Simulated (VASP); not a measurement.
# InGaSbAs (an interface model) in VASP: further runs, part 2 of 2

VASP 6.6.1. Earlier steps stand in the parts before.

### Step 3. Single point, PBEsol

INCAR reads:

```
ALGO     = Normal         # electronic algorithm
EDIFF    = 1E-6           # SCF threshold, eV
ENCUT    = 400            # plane-wave cutoff, eV
GGA      = PS             # functional
GGA_COMPAT= F            
ISIF     = 2              # what is computed and relaxed
ISMEAR   = -1             # smearing method
LASPH    = T              # aspherical terms in the spheres
LCHARG   = F              # write CHGCAR
LREAL    = F              # projectors in reciprocal space
LWAVE    = F              # write WAVECAR
NBANDS   = 66             # bands
NELM     = 120            # most SCF steps
PREC     = Accurate       # precision mode
SIGMA    = 0.05           # smearing width, eV
```

KPOINTS reads:

```
k-points
0
Gamma
  6 6 1
```

POSCAR reads:

```
InGaSbAs
1.0
    3.0436690000      3.0436690000      0.0000000000
   -3.0436690000      3.0436690000      0.0000000000
    0.0000000000      0.0000000000     18.3304090000
In Ga As Sb
3 3 3 3
Direct
    0.0000000000      0.0000000000      0.0000000000
    0.0000000000      0.0000000000      0.3320900000
    0.5000000000      0.5000000000      0.1660450000
    0.0000000000      0.0000000000      0.6654230000
    0.5000000000      0.5000000000      0.4981340000
    0.5000000000      0.5000000000      0.8327110000
    0.5000000000      0.0000000000      0.0830220000
    0.5000000000      0.0000000000      0.4151120000
    0.0000000000      0.5000000000      0.2490670000
    0.5000000000      0.0000000000      0.7490670000
    0.0000000000      0.5000000000      0.5817790000
    0.0000000000      0.5000000000      0.9163560000
```

Potentials or basis: VASP PAW PBE potentials, release 64 (In_d, Ga_d, As, Sb).

Started as:

```bash
> cat potpaw_PBE.64/In_d/POTCAR potpaw_PBE.64/Ga_d/POTCAR potpaw_PBE.64/As/POTCAR potpaw_PBE.64/Sb/POTCAR > POTCAR
> mpirun -np 1 vasp_std > vasp.out
```

OUTCAR:

```text
EDIFF = 1E-6
   ENCUT = 400
   GGA = PS
   ISIF = 2
   ISMEAR = -1
   LASPH = T
   LREAL = F
   NELM = 120
   PREC = Accurate

 ion  position               nearest neighbor table
   1  0.000  0.000  0.000-   7 2.64   7 2.64  12 2.64  12 2.64
   2  0.000  0.000  0.332-   8 2.64   8 2.64   9 2.64   9 2.64
   3  0.500  0.500  0.166-   9 2.64   9 2.64   7 2.64   7 2.64
   4  0.000  0.000  0.665-  10 2.64  11 2.64  11 2.64  10 2.64
   5  0.500  0.500  0.498-   8 2.64   8 2.64  11 2.64  11 2.64
[... 1322 lines left out ...]

 VOLUME and BASIS-vectors are now :
 -----------------------------------------------------------------------------
  energy-cutoff  :      400.00
  volume of cell :      339.62
      direct lattice vectors                 reciprocal lattice vectors
     3.043669000  3.043669000  0.000000000     0.164275419  0.164275419  0.000000000
    -3.043669000  3.043669000  0.000000000    -0.164275419  0.164275419  0.000000000
     0.000000000  0.000000000 18.330409000     0.000000000  0.000000000  0.054554156

 POSITION                                       TOTAL-FORCE (eV/Angst)
 -----------------------------------------------------------------------------------
      0.00000      0.00000      0.00000        -0.000000     -0.000000      1.298031
      0.00000      0.00000      6.08735        -0.000000     -0.000000      0.051164
      0.00000      3.04367      3.04367        -0.000000     -0.000000      0.026538
      0.00000      0.00000     12.19748        -0.000000      0.000000     -0.006884
      0.00000      3.04367      9.13100        -0.000000     -0.000000     -0.884165
      0.00000      3.04367     15.26393         0.000000     -0.000000     -0.031317
      1.52183      1.52183      1.52183         0.000000      0.000000      0.057601
      1.52183      1.52183      7.60917         0.000000      0.000000      0.925366
     -1.52183      1.52183      4.56550        -0.000000      0.000000     -0.013430
      1.52183      1.52183     13.73070        -0.000000      0.000000     -0.005337
     -1.52183      1.52183     10.66425        -0.000000      0.000000     -0.068641
     -1.52183      1.52183     16.79718        -0.000000     -0.000000     -1.348924
 -----------------------------------------------------------------------------------
    total drift:                               -0.000000      0.000000      0.001742

  FREE ENERGIE OF THE ION-ELECTRON SYSTEM (eV)
  ---------------------------------------------------
  free  energy   TOTEN  =       -49.5236973471 eV

  energy  without entropy=      -49.5167616655  energy(sigma->0) =      -49.52022951
```

OSZICAR:

```text
N       E                     dE             d eps       ncg     rms          rms(c)
DAV:   1     0.975014860640E+03    0.97501E+03   -0.39664E+04  2144   0.165E+03
DAV:   2     0.115216536477E+03   -0.85980E+03   -0.83598E+03  2248   0.480E+02
DAV:   3    -0.393535512927E+02   -0.15457E+03   -0.14811E+03  2446   0.194E+02
DAV:   4    -0.501814374410E+02   -0.10828E+02   -0.10681E+02  2598   0.505E+01
DAV:   5    -0.506770955006E+02   -0.49566E+00   -0.49408E+00  3184   0.112E+01    0.100E+01
DAV:   6    -0.496660571404E+02    0.10110E+01   -0.18680E+00  2876   0.119E+01    0.544E+00
DAV:   7    -0.495373334239E+02    0.12872E+00   -0.12562E+00  3184   0.465E+00    0.139E+00
DAV:   8    -0.495222332374E+02    0.15100E-01   -0.10676E-01  2890   0.234E+00    0.821E-01
DAV:   9    -0.495227184407E+02   -0.48520E-03   -0.25760E-02  3160   0.740E-01    0.590E-01
DAV:  10    -0.495233148312E+02   -0.59639E-03   -0.30137E-03  2914   0.465E-01    0.199E-01
DAV:  11    -0.495236547226E+02   -0.33989E-03   -0.76769E-04  2684   0.213E-01    0.227E-02
DAV:  12    -0.495236837478E+02   -0.29025E-04   -0.11369E-04  3092   0.689E-02    0.167E-02
DAV:  13    -0.495236953451E+02   -0.11597E-04   -0.21561E-05  2468   0.225E-02    0.828E-03
DAV:  14    -0.495236971570E+02   -0.18118E-05   -0.23690E-06  2040   0.127E-02    0.355E-03
DAV:  15    -0.495236973471E+02   -0.19010E-06   -0.52085E-07  1522   0.562E-03
   1 F= -.49523697E+02 E0= -.49520230E+02  d E =-.693568E-02
```

Run time: 4.7 min. Hardware: 1 thread of Oxide Virtual Turin-like, shared host; peak memory 0.4 GiB.

Results:

| Property | Result |
| --- | --- |
| Free energy | -49.5237 eV |
| Pressure | 0.6 GPa |
| Largest force | 1.349 eV/Å |
| Band gap on the k mesh | 0.03 eV |

Forces in eV/Å, atoms in the order of the input:
```
In   0.000  0.000  1.298
In   0.000  0.000  0.051
In   0.000  0.000  0.027
Ga   0.000  0.000 -0.007
Ga   0.000  0.000 -0.884
Ga   0.000  0.000 -0.031
As   0.000  0.000  0.058
As   0.000  0.000  0.925
As   0.000  0.000 -0.013
Sb   0.000  0.000 -0.005
Sb   0.000  0.000 -0.069
Sb   0.000  0.000 -1.349
```

Stress tensor (GPa, compression positive):
```
 0.68 -0.34  0.00
-0.34  0.68  0.00
 0.00  0.00  0.30
```

Levels at points of the mesh, in eV from the valence-band top:
| k point | band 52 | band 53 | band 54 | band 55 | band 56 | band 57 |
| --- | --- | --- | --- | --- | --- | --- |
| (0.00, 0.00, 0.00) | -0.21 | -0.04 | 0.00 | 0.03 | 1.03 | 1.25 |
| (0.50, 0.00, 0.00) | -1.08 | -1.05 | -0.95 | 0.82 | 1.07 | 1.26 |
| (0.00, 0.50, 0.00) | -1.09 | -1.06 | -0.99 | 1.08 | 1.09 | 1.25 |
| (0.50, 0.50, 0.00) | -2.46 | -2.45 | -2.45 | 1.18 | 1.19 | 1.38 |

Caveat: the smearing spreads over this small gap; semilocal functionals underestimate gaps, and a narrow one can read as zero; the PAW data sets were made with another functional, which shifts forces and pressure a little; spin-orbit coupling is left out, which moves the levels of the heavy elements.
